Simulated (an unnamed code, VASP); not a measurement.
# Si: VASP beside the unnamed code

The input INCAR:

```
SYSTEM = Si
PREC = Accurate
ENCUT = 520
EDIFF = 1E-6
ISMEAR = 0
SIGMA = 0.15
LREAL = .FALSE.
LASPH = .TRUE.
NELM = 80
ALGO = Normal
ISIF = 2
LWAVE = .FALSE.
LCHARG = .FALSE.
NBANDS = 26
```

Contents of KPOINTS:

```
Automatic mesh
0
G
  10 10 8
  0 0 0
```

File POSCAR:

```
Si
1.0
    4.5607090178     -2.3111652316     -0.0697570492
    4.7579961057      2.6800301897      0.0182132558
   -0.0301624489      0.0962487409      5.3763225396
Si
8
Direct
    0.4508414976      0.5589317716      0.8396021346
    0.5622528331      0.4126970800      0.1972017141
    1.0074289103     -0.0643903230      0.2278220151
   -0.0139670291      0.9878328948      0.7367868794
    0.7619212098      0.6873421588      0.4890920780
    0.2721567649      0.2379718263     -0.0286661388
    0.1607483942      0.4083361151      0.4940126617
    0.7986174193      0.7712784765      0.0441486560
```

Input for the unnamed code:

```yaml
crystal:
  lattice:
    - [4.5607090178, -2.3111652316, -0.0697570492]
    - [4.7579961057, 2.6800301897, 0.0182132558]
    - [-0.0301624489, 0.0962487409, 5.3763225396]
  atoms:
    - { symbol: Si, position: [0.4508414976, 0.5589317716, 0.8396021346] }
    - { symbol: Si, position: [0.5622528331, 0.41269708, 0.1972017141] }
    - { symbol: Si, position: [1.0074289103, -0.064390323, 0.2278220151] }
    - { symbol: Si, position: [-0.0139670291, 0.9878328948, 0.7367868794] }
    - { symbol: Si, position: [0.7619212098, 0.6873421588, 0.489092078] }
    - { symbol: Si, position: [0.2721567649, 0.2379718263, -0.0286661388] }
    - { symbol: Si, position: [0.1607483942, 0.4083361151, 0.4940126617] }
    - { symbol: Si, position: [0.7986174193, 0.7712784765, 0.044148656] }
basis:
  ecutwfc: 420
kpoints:
  mp_grid: { grid: [10, 10, 8] }
hamiltonian:
  xc: lda
scf:
  occupations: { method: gaussian, width: 0.15 }
output:
  forces: true
  stress: true
  eigenvalues: true
```

Change from the starting cell: all atoms moved at random (sigma 0.22 Å a component), cell strained at random (sigma 0.03).

Alike in both runs: task single point; functional LDA; k mesh 10 × 10 × 8; occupations gaussian, width 0.15 eV; no spin polarisation.

|  | VASP | unnamed code |
| --- | --- | --- |
| version | VASP 6.6.1 | unnamed code |
| potentials or method | VASP PAW LDA potentials, release 64 (Si) | scalar-relativistic, plane waves, PAW |
| plane-wave cutoff (eV) | 520 | 420 |
| valence electrons in the cell | 32 | 32 |

VASP gave:

| Property | Result |
| --- | --- |
| gap on the k mesh at the Fermi level (eV) | none |
| pressure (GPa) | 19.6 |
| traceless stress, the component that is largest in VASP (GPa) | 18.10 |
| rms of the force components (eV/Å) | 5.862 |

Q: Which values does the unnamed code return?

A: gap on the k mesh at the Fermi level (eV): none; pressure (GPa): 19.7; traceless stress, the component that is largest in VASP (GPa): 18.24; rms of the force components (eV/Å): 5.898.

LDA's correlation is that of Perdew and Zunger in VASP and of Perdew and Wang (1992) in the unnamed code. Atom by atom the forces differ by 0.039 eV/Å (rms over components). A gap of «none» marks a metal or a gap that the smearing closes.

How long it took:

|  | VASP | unnamed code |
| --- | --- | --- |
| wall time | not given | 42 s |
| run on | 1 core | 2 threads |
| processor | AMD EPYC 9R45 (Zen 5) | virtual AMD Turin (Zen 5) |
| launch command | `mpirun -np 1 vasp_std > vasp.out` | `dft run input.yaml --threads 2 --pin off --max-ram 5120MiB --backend cpu --events-out ev --progress --plain --runs-dir out` |

Each time is that of a single run on a host shared with other jobs, which can slow it. A run may also have computed things that aren't shown. The unnamed code was a development build.
